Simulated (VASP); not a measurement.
# MgO: single point with r2SCAN

MgO:

```xyz
2
Lattice="0.0000 2.0851 2.0851 2.0851 0.0000 2.0851 2.0851 2.0851 0.0000" Properties=species:S:1:pos:R:3 pbc="T T T"
Mg    0.0000    0.0000    0.0000
O     2.0851    2.0851    2.0851
```

| Quantity | Value |
| --- | --- |
| Program | VASP 6.6.1 |
| Task | single point |
| Functional | r2SCAN |
| Potentials or basis | VASP PAW PBE potentials, release 64 (Mg, O) |
| Cutoff | 660 eV |
| k mesh | 10 × 10 × 10 |
| Occupations | gaussian, width 0.02 eV |
| Spin | no spin polarisation |
| Dipole correction | no |
| Further INCAR settings | ALGO = Normal; EDIFF = 1e-06; NBANDS = 11 |

| Item | Value |
| --- | --- |
| Pressure | 2.8 GPa |
| Band gap on the k mesh | 5.92 eV |

Levels at points of the mesh, in eV from the valence-band top:
```
           k point  band 1  band 2  band 3  band 4  band 5  band 6  band 7  band 8
(0.00, 0.00, 0.00)  -18.35    0.00    0.00    0.00    5.92   17.02   17.02   17.02
(0.50, 0.00, 0.00)  -17.03   -4.74   -0.71   -0.71    9.01   14.17   17.75   17.75
(0.50, 0.50, 0.00)  -16.77   -4.22   -1.42   -1.42   10.08   11.41   14.63   20.85
```

Run time: 56 s on 1 thread of Intel Xeon 8481C, on a shared host, peak memory 0.17 GiB.

Caveat: the PAW data sets were made with another functional, which shifts forces and pressure a little. r2SCAN opens gaps a little over a GGA but as a rule still falls short of measured ones.
